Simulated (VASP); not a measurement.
# RbOs3 (Pm-3m) in VASP: notebook, part 2 of 2

VASP 6.6.1. Earlier steps stand in the parts before.

### 4 Relaxation of cell and atoms, PBE

This run uses another cell than the first one, of 19.79 Å³/atom.

Contents of INCAR:

```
ALGO = Normal
EDIFF = 1E-6
EDIFFG = -0.04
ENCUT = 600
GGA = PE
IBRION = 2
ISIF = 3
ISMEAR = 0
LASPH = T
LCHARG = F
LREAL = F
LWAVE = F
NELM = 80
NSW = 90
PREC = Accurate
SIGMA = 0.1
```

Contents of KPOINTS:

```
k-points
0
Gamma
  4 4 4
```

Contents of POSCAR:

```
RbOs3
1.0
    4.2934570149      0.0000000000      0.0000000000
    0.0000000000      4.2934570149      0.0000000000
    0.0000000000      0.0000000000      4.2934570149
Rb Os
1 3
Direct
    0.0000000000      0.0000000000      0.0000000000
    0.0000000000      0.5000000000      0.5000000000
    0.5000000000      0.0000000000      0.5000000000
    0.5000000000      0.5000000000      0.0000000000
```

Potentials or basis: VASP PAW PBE potentials, release 64 (Rb_sv, Os).

Started as:

```bash
$ cat potpaw_PBE.64/Rb_sv/POTCAR potpaw_PBE.64/Os/POTCAR > POTCAR
$ mpirun -np 1 vasp_std > vasp.out
```

OUTCAR:

```text
EDIFF = 1E-6
   EDIFFG = -0.04
   ENCUT = 600
   GGA = PE
   IBRION = 2
   ISIF = 3
   ISMEAR = 0
   LASPH = T
   LREAL = F
   NELM = 80
   NSW = 90
   PREC = Accurate

 ion  position               nearest neighbor table
   1  0.000  0.000  0.000-   2 3.04   3 3.04   4 3.04   2 3.04   3 3.04   2 3.04   4 3.04   2 3.04
                             3 3.04   4 3.04   3 3.04   4 3.04
   2  0.000  0.500  0.500-   1 3.04   3 3.04   4 3.04   1 3.04   4 3.04   1 3.04   3 3.04   1 3.04
                             3 3.04   4 3.04   4 3.04   3 3.04
   3  0.500  0.000  0.500-   1 3.04   2 3.04   4 3.04   1 3.04   4 3.04   2 3.04   4 3.04   4 3.04
                             1 3.04   2 3.04   1 3.04   2 3.04
   4  0.500  0.500  0.000-   1 3.04   2 3.04   3 3.04   2 3.04   3 3.04   1 3.04   3 3.04   3 3.04
                             1 3.04   2 3.04   2 3.04   1 3.04

  LATTYP: Found a simple cubic cell.
 ALAT       =     4.2934570149

  Lattice vectors:

 A1 = (   4.2934570149,   0.0000000000,   0.0000000000)
 A2 = (   0.0000000000,   4.2934570149,   0.0000000000)
 A3 = (   0.0000000000,   0.0000000000,   4.2934570149)

Analysis of symmetry for initial positions (statically):
=====================================================================
 Subroutine PRICEL returns:
 Original cell was already a primitive cell.

 Routine SETGRP: Setting up the symmetry group for a
 simple cubic supercell.

 Subroutine GETGRP returns: Found 48 space group operations
 (whereof 48 operations were pure point group operations)
 out of a pool of 48 trial point group operations.

The static configuration has the point symmetry O_h .

Analysis of symmetry for dynamics (positions and initial velocities):
=====================================================================
 Subroutine PRICEL returns:
 Original cell was already a primitive cell.

 Routine SETGRP: Setting up the symmetry group for a
 simple cubic supercell.

 Subroutine GETGRP returns: Found 48 space group operations
 (whereof 48 operations were pure point group operations)
 out of a pool of 48 trial point group operations.

The dynamic configuration has the point symmetry O_h .

[... 100 lines left out ...]
   EMIN   =  10.00;   EMAX   =-10.00  energy-range for DOS
   EFERMI =   0.00;   METHOD = LEGACY
   ISMEAR =     0;   SIGMA  =   0.10  broadening in eV -4-tet -1-fermi 0-gaus
   EFERMI_NEDOS =   21; number of points for ismear=-14 and -15
   IALGO  =     38    algorithm
   IMIX   =      4    mixing-type and parameters
     AMIX     =   0.40;   BMIX     =  1.00
     AMIX_MAG =   1.60;   BMIX_MAG =  1.00
  volume/ion in A,a.u.               =      19.79       133.52
  Fermi-wavevector in a.u.,A,eV,Ry     =   1.223035  2.311202 20.351806  1.495816
  Thomas-Fermi vector in A             =   2.358161
   LORBIT       =      0    0 simple, 1 ext, 2 COOP (PROOUT), +10 PAW based schemes
   GGA     = PE    functional components
   LHFCALC =     F    Hartree Fock is set to
   AEXX    =    0.0000 exact exchange contribution
   IVDW    =     0    specifies the selected vdW correction
   LEPSILON=     F    determine dielectric tensor
   LRPA    =     F    only Hartree local field effects (RPA)
 conjugate gradient relaxation of ions
 non-spin polarized calculation
 Gauss-broadening in eV      SIGMA  =   0.10
  energy-cutoff  :      600.00
  volume of cell :       79.14
 maximum number of plane-waves:      2680
 NGX is ok and might be reduce to    36

--------------------------------------- Ionic step        1  -------------------------------------------

 number of electron      33.0000002 magnetization

 Free energy of the ion-electron system (eV)
  ---------------------------------------------------
  ext. energy  EPLUGINS =         0.00000000
  ---------------------------------------------------
  free energy    TOTEN  =       -24.35199027 eV

  energy without entropy =      -24.31860187  energy(sigma->0) =      -24.33529607

------------------------ aborting loop because EDIFF is reached ----------------------------------------

  FORCE on cell =-STRESS in cart. coord.  units (eV):
  Direction    XX          YY          ZZ          XY          YZ          ZX
  --------------------------------------------------------------------------------------
  -------------------------------------------------------------------------------------
  Total       -6.1007228     -6.1007228     -6.1007228      0.0000000      0.0000000     -0.0000000
  in kB     -123.5010129   -123.5010129   -123.5010129      0.0000000      0.0000000     -0.0000000
  external PRESSURE =    -123.5010129 kB  Pullay stress =       0.0000000 kB
[... 63 lines left out ...]
--------------------------------------- Ionic step        3  -------------------------------------------

 number of electron      32.9999997 magnetization

 Free energy of the ion-electron system (eV)
  ---------------------------------------------------
  ext. energy  EPLUGINS =         0.00000000
  ---------------------------------------------------
  free energy    TOTEN  =       -24.69482692 eV

  energy without entropy =      -24.65192581  energy(sigma->0) =      -24.67337637

 E-fermi :   5.4677     XC(G=0): -12.3376

 val. band max:        5.4571684401   @ k =   0.5000   0.5000   0.5000
 cond. band min:       5.5065601548   @ k =   0.5000   0.2500   0.2500
 fundamental gap:      0.0493917147
 Fermi energy:         5.4677362389

 k-point     1 :       0.0000    0.0000    0.0000
  band No.  band energies     occupation
      1     -20.1088      2.00000
      2      -4.5364      2.00000
      3      -4.5364      2.00000
      4      -4.5364      2.00000
      5      -1.6500      2.00000
      6       1.1955      2.00000
[... 250 lines left out ...]
  FREE ENERGIE OF THE ION-ELECTRON SYSTEM (eV)
  ---------------------------------------------------
  free  energy   TOTEN  =       -24.6948269233 eV

  energy  without entropy=      -24.6519258144  energy(sigma->0) =      -24.67337637

 reached required accuracy - stopping structural energy minimisation
```

OSZICAR:

```text
N       E                     dE             d eps       ncg     rms          rms(c)
DAV:   1     0.253573389500E+03    0.25357E+03   -0.16614E+04   400   0.173E+03
DAV:   2     0.310919387901E+01   -0.25046E+03   -0.24172E+03   404   0.492E+02
DAV:   3    -0.239150843014E+02   -0.27024E+02   -0.24541E+02   568   0.109E+02
[... 29 lines left out ...]
DAV:   6    -0.246948377547E+02   -0.12729E-02   -0.36187E-03   456   0.387E-01    0.777E-02
DAV:   7    -0.246948291229E+02    0.86319E-05   -0.10656E-04   632   0.832E-02    0.436E-02
DAV:   8    -0.246948203065E+02    0.88163E-05   -0.34063E-05   504   0.392E-02    0.157E-02
DAV:   9    -0.246948273134E+02   -0.70069E-05   -0.13671E-05   516   0.236E-02    0.362E-03
DAV:  10    -0.246948269233E+02    0.39020E-06   -0.47353E-07   220   0.594E-03
   3 F= -.24694827E+02 E0= -.24673376E+02  d E =-.342837E+00
```

Run time: 40 s. Hardware: 1 thread of Intel Xeon Platinum 8488C (Sapphire Rapids), shared host; peak memory 0.21 GiB.

What came out:

```
Free energy                           : -24.6948 eV
Relaxed volume                        : 17.81 Å³/atom
Relaxed cell                          : a = 4.146 Å, b = 4.146 Å, c = 4.146 Å, α = 90.00°, β = 90.00°, γ = 90.00°
Space group after relaxing (to 0.1 Å) : Pm-3m (No. 221)
Energy gained by relaxing             : 85.7 meV/atom
Ionic steps                           : 3
Pressure after relaxing               : -0.3 GPa
Band gap on the k mesh                : zero (an odd number of electrons rules out a gap without spin polarisation)
```

Step by step:
| step | energy change (eV) | largest force (eV/Å) | pressure (GPa) | volume (Å³) |
| --- | --- | --- | --- | --- |
| 1 | 0.0000 | 0.0000 | -12.35 | 79.14 |
| 2 | 0.1882 | 0.0000 | 23.57 | 62.93 |
| 3 | -0.3428 | 0.0000 | -0.31 | 71.25 |

Final structure:
```cif
data_structure
_symmetry_space_group_name_H-M 'P 1'
_symmetry_Int_Tables_number 1
_cell_length_a 4.1457
_cell_length_b 4.1457
_cell_length_c 4.1457
_cell_angle_alpha 90.000
_cell_angle_beta 90.000
_cell_angle_gamma 90.000
_cell_volume 71.25
loop_
_atom_site_label
_atom_site_type_symbol
_atom_site_fract_x
_atom_site_fract_y
_atom_site_fract_z
_atom_site_occupancy
Rb1 Rb 0.00000 0.00000 0.00000 1
Os1 Os 0.00000 0.50000 0.50000 1
Os2 Os 0.50000 0.00000 0.50000 1
Os3 Os 0.50000 0.50000 0.00000 1
```

Caveat: the k points lie up to 0.38 Å⁻¹ apart in the final cell, too coarse for converged energies and pressures of a metal; spin-orbit coupling is left out, which moves the levels of the heavy elements.

### 5 Single point, PBE

Contents of INCAR:

```
ALGO     = Fast           # electronic algorithm
EDIFF    = 1E-6           # SCF threshold, eV
ENCUT    = 520            # plane-wave cutoff, eV
GGA      = PE             # functional
ISIF     = 2              # what is computed and relaxed
ISMEAR   = 0              # smearing method
LASPH    = True           # aspherical terms in the spheres
LCHARG   = False          # write CHGCAR
LREAL    = False          # projectors in reciprocal space
LWAVE    = False          # write WAVECAR
NBANDS   = 24             # bands
NELM     = 60             # most SCF steps
PREC     = Accurate       # precision mode
SIGMA    = 0.1            # smearing width, eV
```

Contents of KPOINTS:

```
k-points
0
Gamma
  12 12 12
```

Contents of POSCAR:

```
RbOs3
1.0
    4.1400291778      0.0000000000      0.0000000000
    0.0000000000      4.1400291778      0.0000000000
    0.0000000000      0.0000000000      4.1400291778
Rb Os
1 3
Direct
    0.0000000000      0.0000000000      0.0000000000
    0.0000000000      0.5000000000      0.5000000000
    0.5000000000      0.0000000000      0.5000000000
    0.5000000000      0.5000000000      0.0000000000
```

Started as:

```bash
$ cat potpaw_PBE.64/Rb_sv/POTCAR potpaw_PBE.64/Os/POTCAR > POTCAR
$ mpirun -np 1 vasp_std > vasp.out
```

It took 99 s on 1 thread of Intel Xeon Platinum 8488C (Sapphire Rapids), shared host; peak memory 0.26 GiB.

Results (log left out):

- Free energy: -24.6629 eV
- Pressure: 0.5 GPa
- Band gap on the k mesh: zero (an odd number of electrons rules out a gap without spin polarisation)

Levels at points of the mesh, in eV from the Fermi level:
```
           k point  band 14  band 15  band 16  band 17  band 18  band 19
(0.00, 0.00, 0.00)    -0.72     0.89     0.89     1.97     2.49     2.49
(0.50, 0.00, 0.00)    -1.60    -0.79    -0.25    -0.09     0.24     0.24
(0.50, 0.50, 0.00)    -1.23    -0.70    -0.50    -0.20    -0.20     0.22
(0.50, 0.50, 0.50)    -0.88    -0.06    -0.06     0.07     2.02     2.02
```

Caveat: spin-orbit coupling is left out, which moves the levels of the heavy elements.

### 6 Relaxation of cell and atoms, PBE

Contents of INCAR:

```
SYSTEM = RbOs3
PREC     = Accurate       ! precision mode
ENCUT    = 600            ! plane-wave cutoff, eV
EDIFF    = 1E-6           ! SCF threshold, eV
ISMEAR   = 0              ! smearing method
SIGMA    = 0.1            ! smearing width, eV
LREAL    = .FALSE.        ! projectors in reciprocal space
LASPH    = .TRUE.         ! aspherical terms in the spheres
NELM     = 100            ! most SCF steps
ALGO     = Fast           ! electronic algorithm
ISIF     = 3              ! what is computed and relaxed
LWAVE    = .FALSE.        ! write WAVECAR
LCHARG   = .FALSE.        ! write CHGCAR
GGA      = PE             ! functional
IBRION   = 2              ! ionic algorithm
NSW      = 100            ! ionic steps
EDIFFG   = -0.01          ! ionic threshold
```

Contents of KPOINTS:

```
Automatic mesh
0
G
  12 12 12
  0 0 0
```

Contents of POSCAR:

```
RbOs3
1.0
    4.1377169895      0.0000000000      0.0000000000
    0.0000000000      4.1377169895      0.0000000000
    0.0000000000      0.0000000000      4.1377169895
Rb Os
1 3
Direct
    0.0000000000      0.0000000000      0.0000000000
    0.0000000000      0.5000000000      0.5000000000
    0.5000000000      0.0000000000      0.5000000000
    0.5000000000      0.5000000000      0.0000000000
```

Potentials or basis: VASP PAW PBE potentials, release 64 (Rb_sv, Os).

Started as:

```bash
$ cat potpaw_PBE.64/Rb_sv/POTCAR potpaw_PBE.64/Os/POTCAR > POTCAR
$ mpirun -np 1 vasp_std > vasp.out
```

It took 4.4 min on 1 thread of Intel Xeon Platinum 8488C (Sapphire Rapids), shared host; peak memory 0.31 GiB.

The run converged. Its results:

| Item | Value |
| --- | --- |
| Free energy | -24.6647 eV |
| Relaxed volume | 17.80 Å³/atom |
| Relaxed cell | a = 4.145 Å, b = 4.145 Å, c = 4.145 Å, α = 90.00°, β = 90.00°, γ = 90.00° |
| Space group after relaxing (to 0.1 Å) | Pm-3m (No. 221) |
| Energy gained by relaxing | 0.2 meV/atom |
| Ionic steps | 3 |
| Pressure after relaxing | 0.0 GPa |
| Band gap on the k mesh | zero (an odd number of electrons rules out a gap without spin polarisation) |

Step by step:
```
step  energy change (eV)  largest force (eV/Å)  pressure (GPa)  volume (Å³)
   1              0.0000                0.0000            0.78        70.84
   2              0.0009                0.0000           -1.04        71.73
   3             -0.0009                0.0000            0.00        71.20
```

Final structure:
```
Rb Os
1.0
     4.14476    0.00000    0.00000
     0.00000    4.14476    0.00000
     0.00000    0.00000    4.14476
Rb Os
1 3
Direct
  0.00000 0.00000 0.00000
  0.00000 0.50000 0.50000
  0.50000 0.00000 0.50000
  0.50000 0.50000 0.00000
```

Levels at points of the mesh, in eV from the Fermi level:
```
           k point  band 12  band 13  band 14  band 15  band 16  band 17  band 18  band 19  band 20
(0.00, 0.00, 0.00)    -0.71    -0.71    -0.71     0.89     0.89     1.96     2.47     2.47     2.47
(0.50, 0.00, 0.00)    -1.60    -1.60    -1.59    -0.78    -0.24    -0.09     0.24     0.24     1.09
(0.50, 0.50, 0.00)    -1.29    -1.22    -1.22    -0.69    -0.50    -0.20    -0.20     0.22     0.30
(0.50, 0.50, 0.50)    -0.88    -0.88    -0.88    -0.05    -0.05     0.07     2.01     2.01     2.01
```

Caveat: spin-orbit coupling is left out, which moves the levels of the heavy elements.

### 7 Summary

```tsv
task	cell	k mesh	cutoff (eV)	gap on the mesh (eV)	pressure (GPa)	relaxed volume (Å³/atom)
single point	a = 4.138 Å, 4 atoms	4 × 4 × 4	520	none	0.5	-
single point	a = 4.293 Å, 4 atoms	4 × 4 × 4	520	none	-12.4	-
relaxation of cell and atoms	relaxed from a = 4.293 Å, 4 atoms	4 × 4 × 4	600	none	-0.3	17.81
single point	a = 4.140 Å, 4 atoms	12 × 12 × 12	520	none	0.5	-
relaxation of cell and atoms	relaxed from a = 4.138 Å, 4 atoms	12 × 12 × 12	600	none	0.0	17.80
```

Alike in all rows: level PBE; potentials or basis VASP PAW PBE potentials, release 64 (Rb_sv, Os); no spin polarisation; smearing gaussian 0.1 eV.

Caveats: some runs use coarse meshes; spin-orbit coupling is left out, which moves the levels of the heavy elements.

Total energies depend on the potentials used, so only differences within one code and one set of settings carry meaning.

The gap in the log of VASP goes by the Fermi energy; the results here count the filled bands.